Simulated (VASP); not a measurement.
# PbI2 (P-3m1) in VASP: equation of state with PBE

Aim: the equation of state of PbI2 with PBE.

Program: VASP 6.6.1. These are calculated values, not measurements. Logs are shortened: lines on timing, memory, paths and dates and some standing lists are left out, and cuts for length are marked.

## Step 1: The cell of the first run

It takes space group P-3m1 (No. 164, trigonal). The conventional cell has a = 4.555 Å, b = 4.555 Å, c = 6.977 Å, α = 90.00°, β = 90.00°, γ = 120.00°. Pb (site symmetry -3m) has 6 I at 3.21 Å within 4.2 Å. Within 4.3 Å of I (site symmetry 3m) lie 3 Pb at 3.21 Å and 3 I at 4.20 Å.

## Step 2: Equation of state, PBE

The input, POSCAR.step1:

```
PbI2
1.0
    4.4140323535      0.0000000000      0.0000000000
   -2.2070161768      3.8226641512      0.0000000000
    0.0000000000      0.0000000000      6.7610765599
Pb I
1 2
Direct
    0.0000000000      0.0000000000      0.0000000000
    0.6666666667      0.3333333333      0.7350000000
    0.3333333333      0.6666666667      0.2650000000
```

The input, POSCAR.step2:

```
PbI2
1.0
    4.4620147252      0.0000000000      0.0000000000
   -2.2310073626      3.8642181040      0.0000000000
    0.0000000000      0.0000000000      6.8345722805
Pb I
1 2
Direct
    0.0000000000      0.0000000000      0.0000000000
    0.6666666667      0.3333333333      0.7350000000
    0.3333333333      0.6666666667      0.2650000000
```

The input, POSCAR.step3:

```
PbI2
1.0
    4.5089867531      0.0000000000      0.0000000000
   -2.2544933765      3.9048970735      0.0000000000
    0.0000000000      0.0000000000      6.9065204339
Pb I
1 2
Direct
    0.0000000000      0.0000000000      0.0000000000
    0.6666666667      0.3333333333      0.7350000000
    0.3333333333      0.6666666667      0.2650000000
```

The input, POSCAR.step4:

```
PbI2
1.0
    4.5550000000      0.0000000000      0.0000000000
   -2.2775000000      3.9447457142      0.0000000000
    0.0000000000      0.0000000000      6.9770000000
Pb I
1 2
Direct
    0.0000000000      0.0000000000      0.0000000000
    0.6666666667      0.3333333333      0.7350000000
    0.3333333333      0.6666666667      0.2650000000
```

The input, POSCAR.step5:

```
PbI2
1.0
    4.6001019431      0.0000000000      0.0000000000
   -2.3000509715      3.9838051427      0.0000000000
    0.0000000000      0.0000000000      7.0460837008
Pb I
1 2
Direct
    0.0000000000      0.0000000000      0.0000000000
    0.6666666667      0.3333333333      0.7350000000
    0.3333333333      0.6666666667      0.2650000000
```

The input, POSCAR.step6:

```
PbI2
1.0
    4.6443364061      0.0000000000      0.0000000000
   -2.3221682031      4.0221133114      0.0000000000
    0.0000000000      0.0000000000      7.1138386620
Pb I
1 2
Direct
    0.0000000000      0.0000000000      0.0000000000
    0.6666666667      0.3333333333      0.7350000000
    0.3333333333      0.6666666667      0.2650000000
```

The input, POSCAR.step7:

```
PbI2
1.0
    4.6877439352      0.0000000000      0.0000000000
   -2.3438719676      4.0597053343      0.0000000000
    0.0000000000      0.0000000000      7.1803269893
Pb I
1 2
Direct
    0.0000000000      0.0000000000      0.0000000000
    0.6666666667      0.3333333333      0.7350000000
    0.3333333333      0.6666666667      0.2650000000
```

The input, INCAR:

```
ALGO = Normal
EDIFF = 1E-7
EFERMI = MIDGAP
ENCUT = 450
GGA = PE
GGA_COMPAT = False
ISIF = 2
ISMEAR = 0
LASPH = True
LCHARG = False
LREAL = False
LWAVE = False
NELM = 120
NSW = 0
PREC = Accurate
SIGMA = 0.03
```

The input, KPOINTS:

```
k-points
0
Gamma
  6 6 4
```

Potentials or basis: VASP PAW PBE potentials, release 64 (Pb_d_GW, I_GW).

On the command line:

```
> cat potpaw_PBE.64/Pb_d_GW/POTCAR potpaw_PBE.64/I_GW/POTCAR > POTCAR
> cp POSCAR.step1 POSCAR
> mpirun -np 1 vasp_std > vasp.out
> cp POSCAR.step2 POSCAR
> mpirun -np 1 vasp_std > vasp.out
> cp POSCAR.step3 POSCAR
> mpirun -np 1 vasp_std > vasp.out
> cp POSCAR.step4 POSCAR
> mpirun -np 1 vasp_std > vasp.out
> cp POSCAR.step5 POSCAR
> mpirun -np 1 vasp_std > vasp.out
> cp POSCAR.step6 POSCAR
> mpirun -np 1 vasp_std > vasp.out
> cp POSCAR.step7 POSCAR
> mpirun -np 1 vasp_std > vasp.out
```

OUTCAR:

```text
EDIFF = 1E-7
   EFERMI = MIDGAP
   ENCUT = 450
   GGA = PE
   ISIF = 2
   ISMEAR = 0
   LASPH = True
   LREAL = False
   NELM = 120
   NSW = 0
   PREC = Accurate

 Found     24 irreducible k-points:

 Following reciprocal coordinates:
            Coordinates               Weight
  0.000000  0.000000  0.000000      1.000000
  0.166667 -0.000000  0.000000      6.000000
  0.333333 -0.000000  0.000000      6.000000
  0.500000 -0.000000  0.000000      3.000000
  0.166667  0.166667  0.000000      6.000000
  0.333333  0.166667  0.000000     12.000000
   k-points           NKPTS =     24   k-points in BZ     NKDIM =     24   number of bands    NBANDS=     19
   number of dos      NEDOS =    301   number of ions     NIONS =      3
   total plane-waves  NPLWV =  51200
   dimension x,y,z NGX =    32 NGY =   32 NGZ =   50
   dimension x,y,z NGXF=    64 NGYF=   64 NGZF=  100
   ions per type =               1   2
   NGX,Y,Z   is equivalent  to a cutoff of  11.35, 11.35, 11.58 a.u.
   NGXF,Y,Z  is equivalent  to a cutoff of  22.70, 22.70, 23.15 a.u.
 SYSTEM =  unknown system
   PREC   = accura    normal or accurate (medium, high low for compatibility)
   ISTART =      0    job   : 0-new  1-cont  2-samecut
   ICHARG =      2    charge: 1-file 2-atom 10-const
   ISPIN  =      1    spin polarized calculation?
   LNONCOLLINEAR =      F non collinear calculations
   LSORBIT =      F    spin-orbit coupling
   LASPH  =      T    aspherical Exc in radial PAW
   ENCUT  =  450.0 eV  33.07 Ry    5.75 a.u.   8.11  8.11 12.42*2*pi/ulx,y,z
   NELM   =    120;   NELMIN=  2; NELMDL=  0     # of ELM steps
   EDIFF  = 0.1E-06   stopping-criterion for ELM
   LREAL  =      F    real-space projection
   EDIFFG = 0.1E-05   stopping-criterion for IOM
   NSW    =      0    number of steps for IOM
   IBRION =     -1    ionic relax: 0-MD 1-quasi-New 2-CG
   NFREE  =      0    steps in history (QN), initial steepest desc. (CG)
   ISIF   =      2    stress and relaxation
   ISYM   =      2    0-nonsym 1-usesym 2-fastsym
   POTIM  = 0.5000    time-step for ionic-motion
   TEBEG  =    0.0;   TEEND  =   0.0 temperature during run

   SCALEE = 1.0000    scale energy and forces
   PSTRESS=    0.0 pullay stress
   NELECT =      30.0000    total number of electrons
   NUPDOWN=      -1.0000    fix difference up-down
   EMIN   =  10.00;   EMAX   =-10.00  energy-range for DOS
   EFERMI =   0.00;   METHOD = MIDGAP
   ISMEAR =     0;   SIGMA  =   0.03  broadening in eV -4-tet -1-fermi 0-gaus
   EFERMI_NEDOS =   21; number of points for ismear=-14 and -15
   IALGO  =     38    algorithm
   IMIX   =      4    mixing-type and parameters
     AMIX     =   0.40;   BMIX     =  1.00
     AMIX_MAG =   1.60;   BMIX_MAG =  1.00
  volume/ion in A,a.u.               =      45.55       307.38
  Fermi-wavevector in a.u.,A,eV,Ry     =   0.987600  1.866293 13.270491  0.975354
  Thomas-Fermi vector in A             =   2.119066
   LORBIT       =      0    0 simple, 1 ext, 2 COOP (PROOUT), +10 PAW based schemes
   GGA     = PE    functional components
   LHFCALC =     F    Hartree Fock is set to
   AEXX    =    0.0000 exact exchange contribution
   IVDW    =     0    specifies the selected vdW correction
   LEPSILON=     F    determine dielectric tensor
   LRPA    =     F    only Hartree local field effects (RPA)

   CSHIFT  =0.1000    complex shift for real part using Kramers Kronig

   OMEGAMAX=  -1.0    maximum frequency
 non-spin polarized calculation
 Gauss-broadening in eV      SIGMA  =   0.03
  energy-cutoff  :      450.00
  volume of cell :      136.65
 maximum number of plane-waves:      2990
   NGX = 17   NGY = 17   NGZ = 25

 number of electron      30.0000012 magnetization

 Free energy of the ion-electron system (eV)
  ---------------------------------------------------
  ext. energy  EPLUGINS =         0.00000000
  ---------------------------------------------------
  free energy    TOTEN  =        -8.59209061 eV

  energy without entropy =       -8.59209061  energy(sigma->0) =       -8.59209061

 E-fermi :   2.1409     XC(G=0):  -7.7904

 val. band max:        1.0069264558   @ k =   0.0000   0.0000   0.5000
 cond. band min:       3.2748415680   @ k =   0.0000   0.0000   0.5000
 fundamental gap:      2.2679151122
 Fermi energy:         2.1408840119

 k-point     1 :       0.0000    0.0000    0.0000
  band No.  band energies     occupation
      1    -137.7658      2.00000
      2     -15.0484      2.00000
      3     -15.0484      2.00000
      4     -15.0431      2.00000
      5     -15.0369      2.00000
      6     -15.0369      2.00000
      7     -10.7385      2.00000
      8     -10.1517      2.00000
      9      -5.7873      2.00000
     10      -0.0000      2.00000
     11       0.2114      2.00000
     12       0.2114      2.00000
     13       0.2890      2.00000
     14       0.2890      2.00000
     15       0.4677      2.00000
     16       3.5334      0.00000
     17       4.3372      0.00000
     18       4.3372      0.00000
     19       7.2736      0.00000

 k-point     2 :       0.1667   -0.0000    0.0000
  band No.  band energies     occupation
      1    -137.7658      2.00000
      2     -15.0543      2.00000
      3     -15.0459      2.00000
      4     -15.0413      2.00000
      5     -15.0381      2.00000
      6     -15.0361      2.00000
      7     -10.6382      2.00000
      8     -10.1123      2.00000
      9      -5.8593      2.00000
     10      -0.8329      2.00000
     11      -0.2875      2.00000
     12      -0.1704      2.00000
     13       0.4531      2.00000
     14       0.5423      2.00000
     15       0.8180      2.00000
     16       3.8538      0.00000
     17       4.2215      0.00000
     18       4.4773      0.00000
     19       7.5646      0.00000

 k-point     3 :       0.3333   -0.0000    0.0000
  band No.  band energies     occupation
      1    -137.7660      2.00000
      2     -15.0673      2.00000
      3     -15.0440      2.00000
      4     -15.0421      2.00000
      5     -15.0346      2.00000
      6     -15.0315      2.00000
      7     -10.3973      2.00000
      8     -10.0536      2.00000
      9      -6.0593      2.00000
     10      -1.3551      2.00000
     11      -0.8756      2.00000
     12      -0.5641      2.00000
     13       0.1849      2.00000
     14       0.4498      2.00000
     15       0.7573      2.00000
     16       3.8928      0.00000
     17       4.6330      0.00000
     18       5.0499      0.00000
     19       6.6943      0.00000

 k-point     4 :       0.5000   -0.0000    0.0000
  band No.  band energies     occupation
      1    -137.7662      2.00000
      2     -15.0740      2.00000
      3     -15.0440      2.00000
      4     -15.0432      2.00000
      5     -15.0321      2.00000
      6     -15.0282      2.00000
      7     -10.2247      2.00000
      8     -10.0640      2.00000
      9      -6.1899      2.00000
     10      -1.4864      2.00000
     11      -0.9817      2.00000
     12      -0.7190      2.00000
     13      -0.2561      2.00000
     14       0.4221      2.00000
     15       0.7142      2.00000
     16       3.9035      0.00000
     17       4.6592      0.00000
     18       5.5015      0.00000
     19       6.3671      0.00000

 k-point     5 :       0.1667    0.1667    0.0000
  band No.  band energies     occupation
      1    -137.7659      2.00000
      2     -15.0616      2.00000
      3     -15.0466      2.00000
      4     -15.0392      2.00000
      5     -15.0388      2.00000
      6     -15.0325      2.00000
      7     -10.4660      2.00000
      8     -10.0625      2.00000
      9      -6.0011      2.00000
     10      -1.1423      2.00000
     11      -0.9992      2.00000
     12      -0.1028      2.00000
     13      -0.0278      2.00000
     14       0.4699      2.00000
     15       0.7838      2.00000
     16       4.2679      0.00000
     17       4.4519      0.00000
     18       4.7628      0.00000
     19       7.3399      0.00000

 k-point     6 :       0.3333    0.1667    0.0000
  band No.  band energies     occupation
      1    -137.7661      2.00000
      2     -15.0684      2.00000
      3     -15.0486      2.00000
      4     -15.0404      2.00000
      5     -15.0341      2.00000
      6     -15.0300      2.00000
      7     -10.2384      2.00000
      8     -10.0493      2.00000
      9      -6.1877      2.00000
     10      -1.3518      2.00000
     11      -1.0355      2.00000
     12      -0.7199      2.00000
     13      -0.1583      2.00000
     14       0.0781      2.00000
     15       0.6211      2.00000
     16       4.4960      0.00000
     17       4.8241      0.00000
     18       5.3084      0.00000
     19       6.8787      0.00000

 [... further k-points ...]

------------------------ aborting loop because EDIFF is reached ----------------------------------------

  FORCE on cell =-STRESS in cart. coord.  units (eV):
  Direction    XX          YY          ZZ          XY          YZ          ZX
  --------------------------------------------------------------------------------------
  -------------------------------------------------------------------------------------
  Total       -0.4240795     -0.4240795     -0.3795681      0.0000000      0.0000000      0.0000000
  in kB       -4.9722764     -4.9722764     -4.4503864      0.0000000      0.0000000      0.0000000
  external PRESSURE =      -4.7983131 kB  Pullay stress =       0.0000000 kB

 VOLUME and BASIS-vectors are now :
 -----------------------------------------------------------------------------
  energy-cutoff  :      450.00
  volume of cell :      136.65
      direct lattice vectors                 reciprocal lattice vectors
     4.687743935  0.000000000  0.000000000     0.213322232  0.123161648  0.000000000
    -2.343871968  4.059705334  0.000000000     0.000000000  0.246323296  0.000000000
     0.000000000  0.000000000  7.180326989     0.000000000  0.000000000  0.139269423

 POSITION                                       TOTAL-FORCE (eV/Angst)
 -----------------------------------------------------------------------------------
      0.00000      0.00000      0.00000         0.000000      0.000000      0.000000
      2.34387      1.35324      5.27754        -0.000000      0.000000      0.219193
     -0.00000      2.70647      1.90279         0.000000     -0.000000     -0.219193
 -----------------------------------------------------------------------------------
    total drift:                               -0.000000      0.000000      0.000000

  FREE ENERGIE OF THE ION-ELECTRON SYSTEM (eV)
  ---------------------------------------------------
  free  energy   TOTEN  =        -8.5920906092 eV

  energy  without entropy=       -8.5920906092  energy(sigma->0) =       -8.59209061
```

It took 2.5 min on 1 thread of Intel Xeon 6975P-C (Granite Rapids), shared host; peak memory 0.25 GiB.

What came out:

```yaml
Equilibrium_volume: 44.70 Å³/atom
Bulk_modulus_at_fixed_shape_and_positions: 23 GPa
Pressure_derivative_of_the_bulk_modulus: 4.6
```

Energy against volume, from the lowest point:
| volume (Å³/atom) | energy (meV/atom) |
| --- | --- |
| 38.027 | 97.21 |
| 39.281 | 60.25 |
| 40.535 | 33.44 |
| 41.788 | 15.29 |
| 43.042 | 4.50 |
| 44.296 | 0.00 |
| 45.549 | 0.86 |

Caveat: the cell was scaled at fixed shape and fractional positions, which overstates the stiffness of a crystal with free parameters, most of all of layers and chains; spin-orbit coupling is left out, which moves the levels of the heavy elements; this functional lacks dispersion, which binds the layers, so the pressure and a relaxed spacing across them are unreliable.
